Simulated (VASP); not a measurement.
Here is a VASP 6.6.1 calculation.

Contents of INCAR:

```
SYSTEM = Ti
PREC = Accurate
ENCUT = 600
EDIFF = 1E-6
ISMEAR = -1
SIGMA = 0.05
LREAL = .FALSE.
LASPH = .TRUE.
NELM = 100
ALGO = Normal
ISIF = 3
LWAVE = .FALSE.
LCHARG = .FALSE.
GGA = PS
IBRION = 2
NSW = 80
EDIFFG = -0.01
PSTRESS = -20.0
```

KPOINTS

```
regular mesh
0
G
  7 7 10
  0 0 0
```

Contents of POSCAR:

```
Ti
1.0
    4.6000000000      0.0000000000      0.0000000000
   -2.3000000000      3.9837168574      0.0000000000
    0.0000000000      0.0000000000      2.8200000000
Ti
3
Direct
    0.0000000000      0.0000000000      0.0000000000
    0.3333333333      0.6666666667      0.5000000000
    0.6666666667      0.3333333333      0.5000000000
```

Potentials or basis: VASP PAW PBE potentials, release 64 (Ti_sv).

Command:

```bash
$ cat potpaw_PBE.64/Ti_sv/POTCAR > POTCAR
$ mpirun -np 1 vasp_std > vasp.out
```

Question: Predict the band gap on the k mesh.

Answer: Zero (bands 18 and 19 overlap by 0.28 eV).

Question: Predict the relaxed volume.

Answer: 16.71 Å³/atom.

The path:
| step | energy change (eV) | largest force (eV/Å) | pressure (GPa) | volume (Å³) |
| --- | --- | --- | --- | --- |
| 1 | 0.0000 | 0.0000 | -5.12 | 51.68 |
| 2 | -0.0421 | 0.0000 | 0.20 | 49.20 |
| 3 | -0.0369 | 0.0000 | -1.87 | 50.09 |
| 4 | -0.0368 | 0.0000 | -1.97 | 50.14 |

Caveat: the cell is relaxed towards a set pressure, so the run minimises the enthalpy, not the energy; the PAW data sets were made with another functional, which shifts forces and pressure a little.

Time and hardware: the PBEsol cell relaxation behind this (3 atoms in its input) took 3.3 min on one MPI rank of Intel Xeon Platinum 8559C (Emerald Rapids). The host was shared, so the time is rough.
